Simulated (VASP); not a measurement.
# NbC7 (P4mm) in VASP: single point with PBE

Aim: the single point of NbC7 with PBE.

Everything below comes from runs of VASP 6.6.1. Logs are shortened: lines on timing, memory, paths and dates and some standing lists are left out, and cuts for length are marked.

## Step 1: The cell of the first run

Symmetry: P4mm, No. 99, tetragonal system. Conventional cell: a = 4.472 Å, b = 4.472 Å, c = 3.316 Å, α = 90.00°, β = 90.00°, γ = 90.00°. Nb (site symmetry 4mm) has 16 C at 2.26 to 3.08 Å within 3.1 Å. Within 2.1 Å of C (site symmetry m) lie 5 C at 1.50 to 2.08 Å. C (site symmetry 4mm) has 4 C at 1.50 Å within 2.0 Å. C (site symmetry 2mm) has 4 C at 1.70 Å within 2.3 Å.

The cell was generated, and may not be a known phase.

## Step 2: Single point, PBE

INCAR

```
PREC = Accurate
ENCUT = 600
EDIFF = 1E-6
ISMEAR = 0
SIGMA = 0.2
LREAL = F
LASPH = T
NELM = 120
ALGO = Normal
ISIF = 2
LWAVE = F
LCHARG = F
GGA = PE
NBANDS = 30
GGA_COMPAT = F
```

KPOINTS

```
regular mesh
0
Gamma
  3 3 3
```

POSCAR

```
NbC7
1.0
    4.4715281134      0.0000000000      0.0000000000
    0.0000000000      4.4715281134      0.0000000000
    0.0000000000      0.0000000000      3.3162203841
Nb C
1 7
Direct
    0.0000000000      0.0000000000      0.8541595299
    0.7323954907      0.7323954907      0.4032379312
    0.2676045093      0.2676045093      0.4032379312
    0.2676045093      0.7323954907      0.4032379312
    0.7323954907      0.2676045093      0.4032379312
    0.5000000000      0.5000000000      0.4996854725
    0.5000000000      0.0000000000      0.2168767215
    0.0000000000      0.5000000000      0.2168767215
```

Potentials or basis: VASP PAW PBE potentials, release 64 (Nb_sv, C).

On the command line:

```
$ cat potpaw_PBE.64/Nb_sv/POTCAR potpaw_PBE.64/C/POTCAR > POTCAR
$ mpirun -np 1 vasp_std > vasp.out
```

OUTCAR:

```text
PREC = Accurate
   ENCUT = 600
   EDIFF = 1E-6
   ISMEAR = 0
   LREAL = F
   LASPH = T
   NELM = 120
   ISIF = 2
   GGA = PE

 ion  position               nearest neighbor table
   1  0.000  0.000  0.854-   2 2.26   3 2.26   4 2.26   5 2.26   2 2.49   3 2.49   4 2.49   5 2.49
                             7 2.54   8 2.54   8 2.54   7 2.54
   2  0.732  0.732  0.403-   6 1.50   7 1.70   8 1.70   1 2.26   1 2.49
   3  0.268  0.268  0.403-   6 1.50   7 1.70   8 1.70   1 2.26   1 2.49
   4  0.268  0.732  0.403-   6 1.50   7 1.70   8 1.70   1 2.26   1 2.49
   5  0.732  0.268  0.403-   6 1.50   7 1.70   8 1.70   1 2.26   1 2.49
   6  0.500  0.500  0.500-   2 1.50   3 1.50   4 1.50   5 1.50
   7  0.500  0.000  0.217-   2 1.70   3 1.70   4 1.70   5 1.70   1 2.54   1 2.54
   8  0.000  0.500  0.217-   2 1.70   3 1.70   4 1.70   5 1.70   1 2.54   1 2.54

  LATTYP: Found a simple tetragonal cell.
 ALAT       =     4.4715281134
 C/A-ratio  =     0.7416302213

  Lattice vectors:

 A1 = (   4.4715281134,   0.0000000000,   0.0000000000)
 A2 = (   0.0000000000,   4.4715281134,   0.0000000000)
 A3 = (   0.0000000000,   0.0000000000,   3.3162203841)

Analysis of symmetry for initial positions (statically):
=====================================================================
 Subroutine PRICEL returns:
 Original cell was already a primitive cell.

 Routine SETGRP: Setting up the symmetry group for a
 simple tetragonal supercell.

 Subroutine GETGRP returns: Found  8 space group operations
 (whereof  8 operations were pure point group operations)
 out of a pool of 16 trial point group operations.

The static configuration has the point symmetry C_4v.

Analysis of symmetry for dynamics (positions and initial velocities):
=====================================================================
 Subroutine PRICEL returns:
 Original cell was already a primitive cell.

 Routine SETGRP: Setting up the symmetry group for a
 simple tetragonal supercell.

 Subroutine GETGRP returns: Found  8 space group operations
 (whereof  8 operations were pure point group operations)
 out of a pool of 16 trial point group operations.

The dynamic configuration has the point symmetry C_4v.

 Subroutine INISYM returns: Found  8 space group operations
 (whereof  8 operations are pure point group operations),
 and found     1 'primitive' translations

----------------------------------------------------------------------------------------

                                     Primitive cell

  volume of cell :      66.3064
[... 89 lines left out ...]
   ISYM   =      2    0-nonsym 1-usesym 2-fastsym
   POTIM  = 0.5000    time-step for ionic-motion
   TEBEG  =    0.0;   TEEND  =   0.0 temperature during run
   PSTRESS=    0.0 pullay stress
   NELECT =      41.0000    total number of electrons
   NUPDOWN=      -1.0000    fix difference up-down
   EMIN   =  10.00;   EMAX   =-10.00  energy-range for DOS
   EFERMI =   0.00;   METHOD = LEGACY
   ISMEAR =     0;   SIGMA  =   0.20  broadening in eV -4-tet -1-fermi 0-gaus
   EFERMI_NEDOS =   21; number of points for ismear=-14 and -15
   IALGO  =     38    algorithm
   IMIX   =      4    mixing-type and parameters
     AMIX     =   0.40;   BMIX     =  1.00
     AMIX_MAG =   1.60;   BMIX_MAG =  1.00
  volume/ion in A,a.u.               =       8.29        55.93
  Fermi-wavevector in a.u.,A,eV,Ry     =   1.394711  2.635622 26.466323  1.945220
  Thomas-Fermi vector in A             =   2.518234
   LORBIT       =      0    0 simple, 1 ext, 2 COOP (PROOUT), +10 PAW based schemes
   GGA     = PE    functional components
   LHFCALC =     F    Hartree Fock is set to
   AEXX    =    0.0000 exact exchange contribution
   IVDW    =     0    specifies the selected vdW correction
   LEPSILON=     F    determine dielectric tensor
   LRPA    =     F    only Hartree local field effects (RPA)
 non-spin polarized calculation
 Gauss-broadening in eV      SIGMA  =   0.20
  energy-cutoff  :      600.00
  volume of cell :       66.31
 maximum number of plane-waves:      2240
 NGX is ok and might be reduce to    36

 number of electron      41.0000004 magnetization

 Free energy of the ion-electron system (eV)
  ---------------------------------------------------
  ext. energy  EPLUGINS =         0.00000000
  ---------------------------------------------------
  free energy    TOTEN  =       -59.61960812 eV

  energy without entropy =      -59.51113461  energy(sigma->0) =      -59.56537137

 E-fermi :   8.7609     XC(G=0): -12.2910

 val. band max:        8.6050729668   @ k =   0.3333   0.3333   0.0000
 cond. band min:       8.7941279219   @ k =   0.3333   0.3333   0.0000
 fundamental gap:      0.1890549552
 Fermi energy:         8.7608784691

 k-point     1 :       0.0000    0.0000    0.0000
  band No.  band energies     occupation
      1     -46.7701      2.00000
      2     -22.8319      2.00000
      3     -22.8291      2.00000
      4     -22.8291      2.00000
      5     -11.2212      2.00000
      6      -5.4042      2.00000
[... 187 lines left out ...]
     29      15.2876      0.00000
     30      16.6461      0.00000

------------------------ aborting loop because EDIFF is reached ----------------------------------------

  FORCE on cell =-STRESS in cart. coord.  units (eV):
  Direction    XX          YY          ZZ          XY          YZ          ZX
  --------------------------------------------------------------------------------------
  -------------------------------------------------------------------------------------
  Total       -0.1641984     -0.1641984     -0.4004915      0.0000000     -0.0000000     -0.0000000
  in kB       -3.9675667     -3.9675667     -9.6771737      0.0000000     -0.0000000     -0.0000000
  external PRESSURE =      -5.8707690 kB  Pullay stress =       0.0000000 kB

 VOLUME and BASIS-vectors are now :
 -----------------------------------------------------------------------------
  energy-cutoff  :      600.00
  volume of cell :       66.31
      direct lattice vectors                 reciprocal lattice vectors
     4.471528113  0.000000000  0.000000000     0.223637194  0.000000000  0.000000000
     0.000000000  4.471528113  0.000000000     0.000000000  0.223637194  0.000000000
     0.000000000  0.000000000  3.316220384     0.000000000  0.000000000  0.301548113

 POSITION                                       TOTAL-FORCE (eV/Angst)
 -----------------------------------------------------------------------------------
      0.00000      0.00000      2.83258         0.000000      0.000000      0.028524
      3.27493      3.27493      1.33723         0.001538      0.001538     -0.020206
      1.19660      1.19660      1.33723        -0.001538     -0.001538     -0.020206
      1.19660      3.27493      1.33723        -0.001538      0.001538     -0.020206
      3.27493      1.19660      1.33723         0.001538     -0.001538     -0.020206
      2.23576      2.23576      1.65707         0.000000     -0.000000      0.035328
      2.23576      0.00000      0.71921         0.000000      0.000000      0.008486
      0.00000      2.23576      0.71921         0.000000      0.000000      0.008486
 -----------------------------------------------------------------------------------
    total drift:                                0.000000      0.000000     -0.000108

  FREE ENERGIE OF THE ION-ELECTRON SYSTEM (eV)
  ---------------------------------------------------
  free  energy   TOTEN  =       -59.6196081233 eV

  energy  without entropy=      -59.5111346126  energy(sigma->0) =      -59.56537137
```

OSZICAR:

```text
N       E                     dE             d eps       ncg     rms          rms(c)
DAV:   1     0.273362260144E+03    0.27336E+03   -0.22143E+04   360   0.147E+03
DAV:   2    -0.410063689995E+02   -0.31437E+03   -0.30306E+03   438   0.399E+02
DAV:   3    -0.634149703648E+02   -0.22409E+02   -0.21895E+02   602   0.877E+01
DAV:   4    -0.644726449893E+02   -0.10577E+01   -0.10530E+01   560   0.172E+01
DAV:   5    -0.644953154029E+02   -0.22670E-01   -0.22656E-01   576   0.237E+00    0.131E+01
DAV:   6    -0.602577116751E+02    0.42376E+01   -0.16238E+01   544   0.263E+01    0.620E+00
DAV:   7    -0.597466708097E+02    0.51104E+00   -0.75421E+00   586   0.163E+01    0.410E+00
DAV:   8    -0.596343521898E+02    0.11232E+00   -0.80913E-01   568   0.549E+00    0.154E+00
DAV:   9    -0.596189774109E+02    0.15375E-01   -0.11512E-01   576   0.215E+00    0.643E-01
DAV:  10    -0.596206351945E+02   -0.16578E-02   -0.22285E-02   568   0.873E-01    0.232E-01
DAV:  11    -0.596195519042E+02    0.10833E-02   -0.39975E-03   552   0.434E-01    0.683E-02
DAV:  12    -0.596196168190E+02   -0.64915E-04   -0.52014E-04   548   0.151E-01    0.358E-02
DAV:  13    -0.596196062332E+02    0.10586E-04   -0.10418E-04   500   0.589E-02    0.106E-02
DAV:  14    -0.596196078670E+02   -0.16339E-05   -0.65761E-06   472   0.193E-02    0.425E-03
DAV:  15    -0.596196081233E+02   -0.25630E-06   -0.10631E-06   270   0.760E-03
   1 F= -.59619608E+02 E0= -.59565371E+02  d E =-.108474E+00
```

stdout:

```text
POSCAR found type information on POSCAR NbC
 POSCAR found :  2 types and       8 ions
 scaLAPACK will be used
 LDA part: xc-table for (Slater+PW92), standard interpolation
 POSCAR, INCAR and KPOINTS ok, starting setup
 FFT: planning ... GRIDC
 FFT: planning ... GRID_SOFT
 FFT: planning ... GRID
 WAVECAR not read
 entering main loop
```

It took 31 s on 1 thread of Intel Xeon (Emerald Rapids), shared host; peak memory 0.18 GiB.

What came out:

```yaml
Free_energy: -59.6196 eV
Pressure: -0.6 GPa
Largest_force: 0.035 eV/Å
Band_gap_on_the_k_mesh: zero (an odd number of electrons rules out a gap without spin polarisation)
```

Forces in eV/Å, atoms in the order of the input:
```
Nb   0.000  0.000  0.029
C    0.002  0.002 -0.020
C   -0.002 -0.002 -0.020
C   -0.002  0.002 -0.020
C    0.002 -0.002 -0.020
C    0.000  0.000  0.035
C    0.000  0.000  0.008
C    0.000  0.000  0.008
```

Caveat: the k points lie up to 0.63 Å⁻¹ apart, too coarse for converged energies and pressures of a metal; an odd number of electrons without spin polarisation forces a metal; a magnetic or distorted state may lie lower.

The gap in the log of VASP goes by the Fermi energy; the results here count the filled bands.